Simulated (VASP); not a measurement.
# BeZn2Te3 in VASP: notebook

Runs on BeZn2Te3. Level: PBE. Tasks: single point.

Program: VASP 6.6.1. These are calculated values, not measurements. Logs are shortened: lines on timing, memory, paths and dates and some standing lists are left out, and cuts for length are marked.

**1. The cell of the first run**

It takes space group Cmc2_1 (No. 36, orthorhombic). The conventional cell has a = 12.694 Å, b = 7.334 Å, c = 6.963 Å, α = 90.00°, β = 90.00°, γ = 90.00°. Within 3.2 Å of Be (site symmetry m) lie 4 Te at 2.45 to 2.49 Å. Zn (site symmetry 1) has 4 Te at 2.67 Å within 3.5 Å. Within 3.2 Å of Te (site symmetry m) lie 2 Be at 2.46 to 2.49 Å and 2 Zn at 2.67 Å. Te (site symmetry 1) has 1 Be at 2.45 Å and 3 Zn at 2.67 Å within 3.2 Å.

**2. Single point, PBE**

The input, INCAR:

```
ALGO     = Normal         # electronic algorithm
EDIFF    = 1E-6           # SCF threshold, eV
ENCUT    = 520            # plane-wave cutoff, eV
GGA      = PE             # functional
ISIF     = 2              # what is computed and relaxed
ISMEAR   = 0              # smearing method
LASPH    = T              # aspherical terms in the spheres
LCHARG   = T              # write CHGCAR
LELF     = T              # ELF
LREAL    = F              # projectors in reciprocal space
LVHAR    = T            
LWAVE    = F              # write WAVECAR
NBANDS   = 56             # bands
NELM     = 60             # most SCF steps
PREC     = Accurate       # precision mode
SIGMA    = 0.1            # smearing width, eV
```

The input, KPOINTS:

```
k-points
0
Gamma
  2 2 2
```

The input, POSCAR:

```
BeZn2Te3
1.0
    0.0000000000      0.0000000000     -6.9632839798
    6.3470448746     -3.6670712442      0.0000000000
   -6.3470448746     -3.6670712442      0.0000000000
Be Zn Te
2 4 6
Direct
    0.9984377501      0.8403291975      0.8403291975
    0.4984377501      0.1596708025      0.1596708025
    0.0012408905      0.1675530772      0.4940503806
    0.0012408905      0.4940503806      0.1675530772
    0.5012408905      0.5059496194      0.8324469228
    0.5012408905      0.8324469228      0.5059496194
    0.8554249523      0.1469892124      0.1469892124
    0.8843277584      0.5206296957      0.8343258645
    0.8843277584      0.8343258645      0.5206296957
    0.3554249523      0.8530107876      0.8530107876
    0.3843277584      0.1656741355      0.4793703043
    0.3843277584      0.4793703043      0.1656741355
```

Potentials or basis: VASP PAW PBE potentials, release 64 (Be, Zn, Te).

On the command line:

```sh
> cat potpaw_PBE.64/Be/POTCAR potpaw_PBE.64/Zn/POTCAR potpaw_PBE.64/Te/POTCAR > POTCAR
> mpirun -np 1 vasp_std > vasp.out
```

OUTCAR:

```text
EDIFF = 1E-6
   ENCUT = 520
   GGA = PE
   ISIF = 2
   ISMEAR = 0
   LASPH = T
   LREAL = F
   NELM = 60
   PREC = Accurate

 ion  position               nearest neighbor table
   1  0.998  0.840  0.840-   8 2.45   9 2.45   7 2.46  10 2.49
   2  0.498  0.160  0.160-  11 2.45  12 2.45  10 2.46   7 2.49
   3  0.001  0.168  0.494-  11 2.67   8 2.67   9 2.67   7 2.67
   4  0.001  0.494  0.168-  12 2.67   9 2.67   8 2.67   7 2.67
   5  0.501  0.506  0.832-   8 2.67  11 2.67  12 2.67  10 2.67
   6  0.501  0.832  0.506-   9 2.67  12 2.67  11 2.67  10 2.67
   7  0.855  0.147  0.147-   1 2.46   2 2.49   3 2.67   4 2.67
   8  0.884  0.521  0.834-   1 2.45   5 2.67   3 2.67   4 2.67
   9  0.884  0.834  0.521-   1 2.45   6 2.67   4 2.67   3 2.67
  10  0.355  0.853  0.853-   2 2.46   1 2.49   5 2.67   6 2.67
  11  0.384  0.166  0.479-   2 2.45   3 2.67   5 2.67   6 2.67
  12  0.384  0.479  0.166-   2 2.45   4 2.67   6 2.67   5 2.67

  LATTYP: Found a base centered orthorhombic cell.
 ALAT       =     7.3341424884
 B/A-ratio  =     1.7308212609
 C/A-ratio  =     0.9494339646

  Lattice vectors:

 A1 = (   6.3470448746,  -3.6670712442,   0.0000000000)
 A2 = (  -6.3470448746,  -3.6670712442,   0.0000000000)
 A3 = (   0.0000000000,   0.0000000000,  -6.9632839798)

Analysis of symmetry for initial positions (statically):
=====================================================================
 Subroutine PRICEL returns:
 Original cell was already a primitive cell.

 Routine SETGRP: Setting up the symmetry group for a
 base centered orthorhombic supercell.

 Subroutine GETGRP returns: Found  4 space group operations
 (whereof  2 operations were pure point group operations)
 out of a pool of  8 trial point group operations.

The static configuration has the point symmetry C_1h.
 The point group associated with its full space group is C_2v.

Analysis of symmetry for dynamics (positions and initial velocities):
=====================================================================
 Subroutine PRICEL returns:
 Original cell was already a primitive cell.

 Routine SETGRP: Setting up the symmetry group for a
 base centered orthorhombic supercell.

 Subroutine GETGRP returns: Found  4 space group operations
 (whereof  2 operations were pure point group operations)
 out of a pool of  8 trial point group operations.

The dynamic configuration has the point symmetry C_1h.
 The point group associated with its full space group is C_2v.

 Subroutine INISYM returns: Found  4 space group operations
 (whereof  2 operations are pure point group operations),
 and found     1 'primitive' translations

----------------------------------------------------------------------------------------

                                     Primitive cell

  volume of cell :     324.1418

  direct lattice vectors                    reciprocal lattice vectors
     0.000000000  0.000000000 -6.963283980     0.000000000  0.000000000 -0.143610400
     6.347044875 -3.667071244  0.000000000     0.078776818 -0.136348592  0.000000000
    -6.347044875 -3.667071244  0.000000000    -0.078776818 -0.136348592  0.000000000

  length of vectors
     6.963283980  7.330238069  7.330238069     0.143610400  0.157469761  0.157469761

  position of ions in fractional coordinates (direct lattice)
     0.998437750  0.840329197  0.840329197
     0.498437750  0.159670803  0.159670803
     0.001240891  0.167553077  0.494050381
     0.001240891  0.494050381  0.167553077
     0.501240891  0.505949619  0.832446923
     0.501240891  0.832446923  0.505949619
     0.855424952  0.146989212  0.146989212
     0.884327758  0.520629696  0.834325865
     0.884327758  0.834325865  0.520629696
     0.355424952  0.853010788  0.853010788
     0.384327758  0.165674135  0.479370304
     0.384327758  0.479370304  0.165674135

  ion indices of the primitive-cell ions
   primitive index   ion index
                 1           1
                 2           2
                 3           3
                 4           4
                 5           5
                 6           6
                 7           7
                 8           8
                 9           9
                10          10
                11          11
                12          12

----------------------------------------------------------------------------------------

 KPOINTS: k-points

Automatic generation of k-mesh.
 Grid dimensions read from file:
 generate k-points for:    2    2    2

 Generating k-lattice:

  Cartesian coordinates                     Fractional coordinates (reciprocal lattice)
     0.000000000  0.000000000 -0.071805200     0.500000000  0.000000000  0.000000000
     0.039388409 -0.068174296  0.000000000     0.000000000  0.500000000  0.000000000
    -0.039388409 -0.068174296  0.000000000     0.000000000  0.000000000  0.500000000

  Length of vectors
     0.071805200  0.078734880  0.078734880

  Shift w.r.t. Gamma in fractional coordinates (k-lattice)
     0.000000000  0.000000000  0.000000000

 Subroutine IBZKPT returns following result:
 ===========================================

 Found      6 irreducible k-points:

 Following reciprocal coordinates:
            Coordinates               Weight
  0.000000  0.000000  0.000000      1.000000
  0.500000  0.000000  0.000000      1.000000
  0.000000  0.500000  0.000000      2.000000
  0.500000  0.500000  0.000000      2.000000
  0.000000  0.500000  0.500000      1.000000
  0.500000  0.500000  0.500000      1.000000
   k-points           NKPTS =      6   k-points in BZ     NKDIM =      6   number of bands    NBANDS=     56
   number of dos      NEDOS =    301   number of ions     NIONS =     12
   total plane-waves  NPLWV = 169344
   dimension x,y,z NGX =    54 NGY =   56 NGZ =   56
   dimension x,y,z NGXF=   108 NGYF=  112 NGZF=  112
   ions per type =               2   4   6
   NGX,Y,Z   is equivalent  to a cutoff of  12.89, 12.70, 12.70 a.u.
   NGXF,Y,Z  is equivalent  to a cutoff of  25.78, 25.40, 25.40 a.u.
 SYSTEM =  unknown system
   PREC   = accura    normal or accurate (medium, high low for compatibility)
   ISTART =      0    job   : 0-new  1-cont  2-samecut
   ICHARG =      2    charge: 1-file 2-atom 10-const
   ISPIN  =      1    spin polarized calculation?
   LNONCOLLINEAR =      F non collinear calculations
   LSORBIT =      F    spin-orbit coupling
   LASPH  =      T    aspherical Exc in radial PAW
   ENCUT  =  520.0 eV  38.22 Ry    6.18 a.u.  12.95 13.63 13.63*2*pi/ulx,y,z
   NELM   =     60;   NELMIN=  2; NELMDL= -5     # of ELM steps
   EDIFF  = 0.1E-05   stopping-criterion for ELM
   LREAL  =      F    real-space projection
   EDIFFG = 0.1E-04   stopping-criterion for IOM
   NSW    =      0    number of steps for IOM
   IBRION =     -1    ionic relax: 0-MD 1-quasi-New 2-CG
   NFREE  =      0    steps in history (QN), initial steepest desc. (CG)
   ISIF   =      2    stress and relaxation
   ISYM   =      2    0-nonsym 1-usesym 2-fastsym
   POTIM  = 0.5000    time-step for ionic-motion
   TEBEG  =    0.0;   TEEND  =   0.0 temperature during run
   PSTRESS=    0.0 pullay stress
   NELECT =      88.0000    total number of electrons
   NUPDOWN=      -1.0000    fix difference up-down
   EMIN   =  10.00;   EMAX   =-10.00  energy-range for DOS
   EFERMI =   0.00;   METHOD = LEGACY
   ISMEAR =     0;   SIGMA  =   0.10  broadening in eV -4-tet -1-fermi 0-gaus
   EFERMI_NEDOS =   21; number of points for ismear=-14 and -15
   IALGO  =     38    algorithm
   IMIX   =      4    mixing-type and parameters
     AMIX     =   0.40;   BMIX     =  1.00
     AMIX_MAG =   1.60;   BMIX_MAG =  1.00
  volume/ion in A,a.u.               =      27.01       182.28
  Fermi-wavevector in a.u.,A,eV,Ry     =   1.060044  2.003193 15.288786  1.123694
  Thomas-Fermi vector in A             =   2.195411
   LORBIT       =      0    0 simple, 1 ext, 2 COOP (PROOUT), +10 PAW based schemes
   GGA     = PE    functional components
   LHFCALC =     F    Hartree Fock is set to
   AEXX    =    0.0000 exact exchange contribution
   IVDW    =     0    specifies the selected vdW correction
   LEPSILON=     F    determine dielectric tensor
   LRPA    =     F    only Hartree local field effects (RPA)
 non-spin polarized calculation
 Gauss-broadening in eV      SIGMA  =   0.10
  energy-cutoff  :      520.00
  volume of cell :      324.14
 maximum number of plane-waves:      8810
 NGX is ok and might be reduce to    54

 number of electron      87.9999997 magnetization

 Free energy of the ion-electron system (eV)
  ---------------------------------------------------
  ext. energy  EPLUGINS =         0.00000000
  ---------------------------------------------------
  free energy    TOTEN  =       -35.73712623 eV

  energy without entropy =      -35.73712623  energy(sigma->0) =      -35.73712623

 E-fermi :   4.0419     XC(G=0):  -8.8830

 val. band max:        3.5458143885   @ k =   0.0000   0.0000   0.0000
 cond. band min:       5.2812087325   @ k =   0.0000   0.0000   0.0000
 fundamental gap:      1.7353943440
 Fermi energy:         4.0418957225

 k-point     1 :       0.0000    0.0000    0.0000
  band No.  band energies     occupation
      1      -8.2752      2.00000
      2      -7.3341      2.00000
      3      -7.0422      2.00000
      4      -7.0420      2.00000
      5      -7.0414      2.00000
      6      -7.0345      2.00000
[... 48 lines left out ...]
     55       8.9649      0.00000
     56       9.0242      0.00000

 k-point     2 :       0.5000    0.0000    0.0000
  band No.  band energies     occupation
      1      -7.8596      2.00000
      2      -7.8596      2.00000
      3      -7.0263      2.00000
      4      -7.0263      2.00000
      5      -7.0242      2.00000
      6      -7.0242      2.00000
[... 229 lines left out ...]
  band No.  band energies     occupation
      1      -7.5219      2.00000
      2      -7.5219      2.00000
      3      -7.3647      2.00000
      4      -7.3647      2.00000
      5      -7.1154      2.00000
      6      -7.1154      2.00000
[... 48 lines left out ...]
     55       8.1397      0.00000
     56       8.1397      0.00000

------------------------ aborting loop because EDIFF is reached ----------------------------------------

  FORCE on cell =-STRESS in cart. coord.  units (eV):
  Direction    XX          YY          ZZ          XY          YZ          ZX
  --------------------------------------------------------------------------------------
  -------------------------------------------------------------------------------------
  Total        0.2336590      0.2852267     -0.1869725      0.0000000      0.0000000      0.0000000
  in kB        1.1549366      1.4098267     -0.9241729      0.0000000      0.0000000      0.0000000
  external PRESSURE =       0.5468634 kB  Pullay stress =       0.0000000 kB

 VOLUME and BASIS-vectors are now :
 -----------------------------------------------------------------------------
  energy-cutoff  :      520.00
  volume of cell :      324.14
      direct lattice vectors                 reciprocal lattice vectors
     0.000000000  0.000000000 -6.963283980     0.000000000  0.000000000 -0.143610400
     6.347044875 -3.667071244  0.000000000     0.078776818 -0.136348592  0.000000000
    -6.347044875 -3.667071244  0.000000000    -0.078776818 -0.136348592  0.000000000

 POSITION                                       TOTAL-FORCE (eV/Angst)
 -----------------------------------------------------------------------------------
      0.00000     -6.16309     -6.95241        -0.000000      0.007075     -0.023096
      0.00000     -1.17105     -3.47076        -0.000000     -0.007075     -0.023096
     -2.07229     -2.42615     -0.00864        -0.004267     -0.002862     -0.009404
      2.07229     -2.42615     -0.00864         0.004267     -0.002862     -0.009404
     -2.07229     -4.90800     -3.49028        -0.004267      0.002862     -0.009404
      2.07229     -4.90800     -3.49028         0.004267      0.002862     -0.009404
      0.00000     -1.07804     -5.95657        -0.000000     -0.081087      0.034723
     -1.99104     -4.96872     -6.15783        -0.066896      0.041576      0.003590
      1.99104     -4.96872     -6.15783         0.066896      0.041576      0.003590
      0.00000     -6.25610     -2.47492        -0.000000      0.081087      0.034723
     -1.99104     -2.36542     -2.67618        -0.066896     -0.041576      0.003590
      1.99104     -2.36542     -2.67618         0.066896     -0.041576      0.003590
 -----------------------------------------------------------------------------------
    total drift:                               -0.000031     -0.000018     -0.004044

  FREE ENERGIE OF THE ION-ELECTRON SYSTEM (eV)
  ---------------------------------------------------
  free  energy   TOTEN  =       -35.7371262259 eV

  energy  without entropy=      -35.7371262259  energy(sigma->0) =      -35.73712623
```

Run time: 3.1 min. Hardware: 1 thread of Intel Xeon 8481C, shared host; peak memory 0.46 GiB.

What came out:

```yaml
Free_energy: -35.7371 eV
Pressure: 0.1 GPa
Largest_force: 0.088 eV/Å
Band_gap_on_the_k_mesh: 1.74 eV
```

Forces in eV/Å, atoms in the order of the input:
```
Be   0.000  0.007 -0.023
Be   0.000 -0.007 -0.023
Zn  -0.004 -0.003 -0.009
Zn   0.004 -0.003 -0.009
Zn  -0.004  0.003 -0.009
Zn   0.004  0.003 -0.009
Te   0.000 -0.081  0.035
Te  -0.067  0.042  0.004
Te   0.067  0.042  0.004
Te   0.000  0.081  0.035
Te  -0.067 -0.042  0.004
Te   0.067 -0.042  0.004
```

Stress tensor (GPa, compression positive):
```
 0.12  0.00  0.00
 0.00  0.14  0.00
 0.00  0.00 -0.09
```

Levels at points of the mesh, in eV from the valence-band top:
| k point | band 40 | band 41 | band 42 | band 43 | band 44 | band 45 | band 46 | band 47 | band 48 | band 49 |
| --- | --- | --- | --- | --- | --- | --- | --- | --- | --- | --- |
| (0.00, 0.00, 0.00) | -0.95 | -0.94 | -0.14 | -0.01 | 0.00 | 1.74 | 1.82 | 2.85 | 2.87 | 3.92 |
| (0.50, 0.00, 0.00) | -1.16 | -0.54 | -0.54 | -0.52 | -0.52 | 2.20 | 2.20 | 2.86 | 2.86 | 3.16 |
| (0.00, 0.50, 0.00) | -1.06 | -1.02 | -0.95 | -0.91 | -0.82 | 1.99 | 2.74 | 3.25 | 3.31 | 3.72 |
| (0.50, 0.50, 0.00) | -1.67 | -1.46 | -1.46 | -1.38 | -1.38 | 2.08 | 2.08 | 3.24 | 3.24 | 3.42 |
| (0.00, 0.50, 0.50) | -1.27 | -0.95 | -0.94 | -0.87 | -0.76 | 1.97 | 2.65 | 3.35 | 3.51 | 3.70 |
| (0.50, 0.50, 0.50) | -1.67 | -1.48 | -1.48 | -1.35 | -1.35 | 2.18 | 2.18 | 3.18 | 3.18 | 3.41 |

Caveat: the k points lie up to 0.49 Å⁻¹ apart; spin-orbit coupling is left out, which moves the levels of the heavy elements. A k mesh can miss the band edges.

(Part 1 of 3 ends here.)
